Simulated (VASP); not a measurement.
# Si4Sn (I-43m) in VASP: single point with PBE

Aim: the single point of Si4Sn with PBE.

Everything below comes from runs of VASP 6.6.1. Logs are shortened: lines on timing, memory, paths and dates and some standing lists are left out, and cuts for length are marked.

### 1 The cell of the first run

The typed cell holds 5 atoms: a = 5.347 Å, b = 5.347 Å, c = 5.347 Å, α = 109.47°, β = 109.47°, γ = 109.47°.

The cell was generated, and may not be a known phase.

### 2 Single point, PBE

File INCAR:

```
SYSTEM = Si4Sn
PREC = Accurate
ENCUT = 500
EDIFF = 1E-6
ISMEAR = 0
SIGMA = 0.2
LREAL = .False.
LASPH = .True.
NELM = 120
ALGO = Normal
ISIF = 2
LWAVE = .False.
LCHARG = .False.
GGA = PE
NBANDS = 23
GGA_COMPAT = .False.
```

File KPOINTS:

```
regular mesh
0
Gamma
  4 4 4
  0 0 0
```

File POSCAR:

```
Si4Sn
1.0
   -3.0868573572      3.0868573572      3.0868573572
    3.0868573572     -3.0868573572      3.0868573572
    3.0868573572      3.0868573572     -3.0868573572
Si Sn
4 1
Direct
    0.0000000000      0.0000000000      0.5002417403
    0.5002417403      0.0000000000      0.0000000000
    0.0000000000      0.5002417403      0.0000000000
    0.4997582597      0.4997582597      0.4997582597
    0.0000000000      0.0000000000      0.0000000000
```

Potentials or basis: VASP PAW PBE potentials, release 64 (Si, Sn_d).

On the command line:

```sh
cat potpaw_PBE.64/Si/POTCAR potpaw_PBE.64/Sn_d/POTCAR > POTCAR
mpirun -np 1 vasp_std > vasp.out
```

OUTCAR:

```text
SYSTEM = Si4Sn
   PREC = Accurate
   ENCUT = 500
   EDIFF = 1E-6
   ISMEAR = 0
   LREAL = .False.
   LASPH = .True.
   NELM = 120
   ISIF = 2
   GGA = PE

 ion  position               nearest neighbor table
   1  0.000  0.000  0.500-   5 2.67   5 2.67   4 3.09   2 3.09   2 3.09   3 3.09   3 3.09   4 3.09

   2  0.500  0.000  0.000-   5 2.67   5 2.67   3 3.09   4 3.09   1 3.09   3 3.09   1 3.09   4 3.09

   3  0.000  0.500  0.000-   5 2.67   5 2.67   2 3.09   1 3.09   2 3.09   1 3.09   4 3.09   4 3.09

   4  0.500  0.500  0.500-   5 2.67   5 2.67   3 3.09   2 3.09   1 3.09   1 3.09   3 3.09   2 3.09

   5  0.000  0.000  0.000-   1 2.67   2 2.67   3 2.67   4 2.67   3 2.67   1 2.67   2 2.67   4 2.67

  LATTYP: Found a body centered cubic cell.
 ALAT       =     6.1737147144

  Lattice vectors:

 A1 = (  -3.0868573572,   3.0868573572,   3.0868573572)
 A2 = (   3.0868573572,  -3.0868573572,   3.0868573572)
 A3 = (   3.0868573572,   3.0868573572,  -3.0868573572)

Analysis of symmetry for initial positions (statically):
=====================================================================
 Subroutine PRICEL returns:
 Original cell was already a primitive cell.

 Routine SETGRP: Setting up the symmetry group for a
 body centered cubic supercell.

 Subroutine GETGRP returns: Found 24 space group operations
 (whereof 24 operations were pure point group operations)
 out of a pool of 48 trial point group operations.

The static configuration has the point symmetry T_d .

Analysis of symmetry for dynamics (positions and initial velocities):
=====================================================================
 Subroutine PRICEL returns:
 Original cell was already a primitive cell.

 Routine SETGRP: Setting up the symmetry group for a
 body centered cubic supercell.

 Subroutine GETGRP returns: Found 24 space group operations
 (whereof 24 operations were pure point group operations)
 out of a pool of 48 trial point group operations.

The dynamic configuration has the point symmetry T_d .

 Subroutine INISYM returns: Found 24 space group operations
 (whereof 24 operations are pure point group operations),
 and found     1 'primitive' translations

----------------------------------------------------------------------------------------

                                     Primitive cell

  volume of cell :     117.6548

  direct lattice vectors                    reciprocal lattice vectors
    -3.086857357  3.086857357  3.086857357     0.000000000  0.161977034  0.161977034
     3.086857357 -3.086857357  3.086857357     0.161977034  0.000000000  0.161977034
     3.086857357  3.086857357 -3.086857357     0.161977034  0.161977034  0.000000000

  length of vectors
     5.346593778  5.346593778  5.346593778     0.229070119  0.229070119  0.229070119

  position of ions in fractional coordinates (direct lattice)
     0.000000000  0.000000000  0.500241740
     0.500241740  0.000000000  0.000000000
     0.000000000  0.500241740  0.000000000
     0.499758260  0.499758260  0.499758260
     0.000000000  0.000000000  0.000000000

  ion indices of the primitive-cell ions
   primitive index   ion index
                 1           1
                 2           2
                 3           3
                 4           4
                 5           5

----------------------------------------------------------------------------------------

 KPOINTS: regular mesh

Automatic generation of k-mesh.
 Grid dimensions read from file:
 generate k-points for:    4    4    4

 Generating k-lattice:

  Cartesian coordinates                     Fractional coordinates (reciprocal lattice)
     0.000000000  0.040494259  0.040494259     0.250000000  0.000000000  0.000000000
     0.040494259  0.000000000  0.040494259     0.000000000  0.250000000  0.000000000
     0.040494259  0.040494259  0.000000000     0.000000000  0.000000000  0.250000000

  Length of vectors
     0.057267530  0.057267530  0.057267530

  Shift w.r.t. Gamma in fractional coordinates (k-lattice)
     0.000000000  0.000000000  0.000000000

 Subroutine IBZKPT returns following result:
 ===========================================

 Found      8 irreducible k-points:

 Following reciprocal coordinates:
            Coordinates               Weight
  0.000000  0.000000  0.000000      1.000000
  0.250000  0.000000  0.000000     12.000000
  0.500000  0.000000  0.000000      6.000000
  0.250000  0.250000  0.000000     24.000000
  0.250000  0.250000  0.250000      2.000000
 -0.250000  0.250000  0.250000      6.000000
  0.500000  0.500000  0.250000     12.000000
  0.500000  0.500000  0.500000      1.000000
   k-points           NKPTS =      8   k-points in BZ     NKDIM =      8   number of bands    NBANDS=     23
   number of dos      NEDOS =    301   number of ions     NIONS =      5
   total plane-waves  NPLWV =  64000
   dimension x,y,z NGX =    40 NGY =   40 NGZ =   40
   dimension x,y,z NGXF=    80 NGYF=   80 NGZF=   80
   ions per type =               4   1
   NGX,Y,Z   is equivalent  to a cutoff of  12.44, 12.44, 12.44 a.u.
   NGXF,Y,Z  is equivalent  to a cutoff of  24.88, 24.88, 24.88 a.u.
 SYSTEM =  Si4Sn
   PREC   = accura    normal or accurate (medium, high low for compatibility)
   ISTART =      0    job   : 0-new  1-cont  2-samecut
   ICHARG =      2    charge: 1-file 2-atom 10-const
   ISPIN  =      1    spin polarized calculation?
   LNONCOLLINEAR =      F non collinear calculations
   LSORBIT =      F    spin-orbit coupling
   LASPH  =      T    aspherical Exc in radial PAW
   ENCUT  =  500.0 eV  36.75 Ry    6.06 a.u.   9.75  9.75  9.75*2*pi/ulx,y,z
   NELM   =    120;   NELMIN=  2; NELMDL= -5     # of ELM steps
   EDIFF  = 0.1E-05   stopping-criterion for ELM
   LREAL  =      F    real-space projection
   EDIFFG = 0.1E-04   stopping-criterion for IOM
   NSW    =      0    number of steps for IOM
   IBRION =     -1    ionic relax: 0-MD 1-quasi-New 2-CG
   NFREE  =      0    steps in history (QN), initial steepest desc. (CG)
   ISIF   =      2    stress and relaxation
   ISYM   =      2    0-nonsym 1-usesym 2-fastsym
   POTIM  = 0.5000    time-step for ionic-motion
   TEBEG  =    0.0;   TEEND  =   0.0 temperature during run
   PSTRESS=    0.0 pullay stress
   NELECT =      30.0000    total number of electrons
   NUPDOWN=      -1.0000    fix difference up-down
   EMIN   =  10.00;   EMAX   =-10.00  energy-range for DOS
   EFERMI =   0.00;   METHOD = LEGACY
   ISMEAR =     0;   SIGMA  =   0.20  broadening in eV -4-tet -1-fermi 0-gaus
   EFERMI_NEDOS =   21; number of points for ismear=-14 and -15
   IALGO  =     38    algorithm
   IMIX   =      4    mixing-type and parameters
     AMIX     =   0.40;   BMIX     =  1.00
     AMIX_MAG =   1.60;   BMIX_MAG =  1.00
  volume/ion in A,a.u.               =      23.53       158.79
  Fermi-wavevector in a.u.,A,eV,Ry     =   1.038115  1.961752 14.662757  1.077682
  Thomas-Fermi vector in A             =   2.172584
   LORBIT       =      0    0 simple, 1 ext, 2 COOP (PROOUT), +10 PAW based schemes
   GGA     = PE    functional components
   LHFCALC =     F    Hartree Fock is set to
   AEXX    =    0.0000 exact exchange contribution
   IVDW    =     0    specifies the selected vdW correction
   LEPSILON=     F    determine dielectric tensor
   LRPA    =     F    only Hartree local field effects (RPA)
 non-spin polarized calculation
 Gauss-broadening in eV      SIGMA  =   0.20
  energy-cutoff  :      500.00
  volume of cell :      117.65
 maximum number of plane-waves:      3043
 NGX is ok and might be reduce to    40

 number of electron      29.9999995 magnetization

 Free energy of the ion-electron system (eV)
  ---------------------------------------------------
  ext. energy  EPLUGINS =         0.00000000
  ---------------------------------------------------
  free energy    TOTEN  =       -20.06446384 eV

  energy without entropy =      -19.98170255  energy(sigma->0) =      -20.02308319

 E-fermi :   5.6737     XC(G=0):  -9.4195

 val. band max:        5.5891884760   @ k =   0.5000   0.0000   0.0000
 cond. band min:       5.6817671154   @ k =   0.2500   0.2500   0.0000
 fundamental gap:      0.0925786394
 Fermi energy:         5.6736672274

 k-point     1 :       0.0000    0.0000    0.0000
  band No.  band energies     occupation
      1     -16.0951      2.00000
      2     -16.0951      2.00000
      3     -16.0951      2.00000
      4     -16.0141      2.00000
      5     -16.0141      2.00000
      6      -6.2087      2.00000
[... 15 lines left out ...]
     22      10.7414      0.00000
     23      11.4975      0.00000

 k-point     2 :       0.2500    0.0000    0.0000
  band No.  band energies     occupation
      1     -16.0953      2.00000
      2     -16.0936      2.00000
      3     -16.0918      2.00000
      4     -16.0144      2.00000
      5     -16.0143      2.00000
      6      -5.8227      2.00000
[... 15 lines left out ...]
     22       9.5790      0.00000
     23      10.5467      0.00000

 k-point     3 :       0.5000    0.0000    0.0000
  band No.  band energies     occupation
      1     -16.0956      2.00000
      2     -16.0921      2.00000
      3     -16.0885      2.00000
      4     -16.0146      2.00000
      5     -16.0145      2.00000
      6      -5.1435      2.00000
[... 15 lines left out ...]
     22      10.0161      0.00000
     23      10.4084      0.00000

 k-point     4 :       0.2500    0.2500    0.0000
  band No.  band energies     occupation
      1     -16.0946      2.00000
      2     -16.0921      2.00000
      3     -16.0895      2.00000
      4     -16.0146      2.00000
      5     -16.0145      2.00000
      6      -5.1975      2.00000
[... 15 lines left out ...]
     22       9.4624      0.00000
     23      11.0575      0.00000

 k-point     5 :       0.2500    0.2500    0.2500
  band No.  band energies     occupation
      1     -16.0921      2.00000
      2     -16.0921      2.00000
      3     -16.0921      2.00000
      4     -16.0144      2.00000
      5     -16.0144      2.00000
      6      -4.9540      2.00000
[... 15 lines left out ...]
     22      10.6609      0.00000
     23      11.6854      0.00000

 k-point     6 :      -0.2500    0.2500    0.2500
  band No.  band energies     occupation
      1     -16.0920      2.00000
      2     -16.0920      2.00000
      3     -16.0919      2.00000
      4     -16.0147      2.00000
      5     -16.0145      2.00000
      6      -5.4390      2.00000
[... 15 lines left out ...]
     22      10.7968      0.00000
     23      10.8423      0.00000

 k-point     7 :       0.5000    0.5000    0.2500
  band No.  band energies     occupation
      1     -16.0921      2.00000
      2     -16.0904      2.00000
      3     -16.0886      2.00000
      4     -16.0149      2.00000
      5     -16.0149      2.00000
      6      -4.7514      2.00000
[... 15 lines left out ...]
     22      10.1985      0.00000
     23      10.5180      0.00000

 k-point     8 :       0.5000    0.5000    0.5000
  band No.  band energies     occupation
      1     -16.0887      2.00000
      2     -16.0887      2.00000
      3     -16.0887      2.00000
      4     -16.0153      2.00000
      5     -16.0153      2.00000
      6      -3.9647      2.00000
[... 15 lines left out ...]
     22      10.4080      0.00000
     23      10.9875      0.00000

------------------------ aborting loop because EDIFF is reached ----------------------------------------

  FORCE on cell =-STRESS in cart. coord.  units (eV):
  Direction    XX          YY          ZZ          XY          YZ          ZX
  --------------------------------------------------------------------------------------
  -------------------------------------------------------------------------------------
  Total       -0.2508857     -0.2508857     -0.2508857      0.0000000     -0.0000000      0.0000000
  in kB       -3.4164639     -3.4164639     -3.4164639      0.0000000     -0.0000000      0.0000000
  external PRESSURE =      -3.4164639 kB  Pullay stress =       0.0000000 kB

 VOLUME and BASIS-vectors are now :
 -----------------------------------------------------------------------------
  energy-cutoff  :      500.00
  volume of cell :      117.65
      direct lattice vectors                 reciprocal lattice vectors
    -3.086857357  3.086857357  3.086857357     0.000000000  0.161977034  0.161977034
     3.086857357 -3.086857357  3.086857357     0.161977034  0.000000000  0.161977034
     3.086857357  3.086857357 -3.086857357     0.161977034  0.161977034  0.000000000

 POSITION                                       TOTAL-FORCE (eV/Angst)
 -----------------------------------------------------------------------------------
      1.54417      1.54417     -1.54417        -0.005913     -0.005913      0.005913
     -1.54417      1.54417      1.54417         0.005913     -0.005913     -0.005913
      1.54417     -1.54417      1.54417        -0.005913      0.005913     -0.005913
      1.54268      1.54268      1.54268         0.005913      0.005913      0.005913
      0.00000      0.00000      0.00000        -0.000000      0.000000      0.000000
 -----------------------------------------------------------------------------------
    total drift:                               -0.000001     -0.000001     -0.000001

  FREE ENERGIE OF THE ION-ELECTRON SYSTEM (eV)
  ---------------------------------------------------
  free  energy   TOTEN  =       -20.0644638435 eV

  energy  without entropy=      -19.9817025452  energy(sigma->0) =      -20.02308319
```

It took 22 s on 1 thread of Intel Xeon 8481C, shared host; peak memory 0.24 GiB.

Results:

- Free energy: -20.0645 eV
- Pressure: -0.3 GPa
- Largest force: 0.010 eV/Å
- Band gap on the k mesh: zero (bands 15 and 16 overlap by 2.15 eV)

Forces in eV/Å, atoms in the order of the input:
```
Si  -0.006 -0.006  0.006
Si   0.006 -0.006 -0.006
Si  -0.006  0.006 -0.006
Si   0.006  0.006  0.006
Sn   0.000  0.000  0.000
```

Levels at points of the mesh, in eV from the Fermi level:
```tsv
k point	band 13	band 14	band 15	band 16	band 17	band 18
(0.00, 0.00, 0.00)	-3.79	-2.08	-2.08	-2.08	2.32	2.32
(0.50, 0.00, 0.00)	-1.26	-0.49	-0.08	0.05	0.47	1.21
(0.50, 0.50, 0.50)	-0.84	-0.84	-0.84	1.89	1.89	1.89
```

Caveat: spin-orbit coupling is left out, which moves the levels of the heavy elements.

The gap in the log of VASP goes by the Fermi energy; the results here count the filled bands.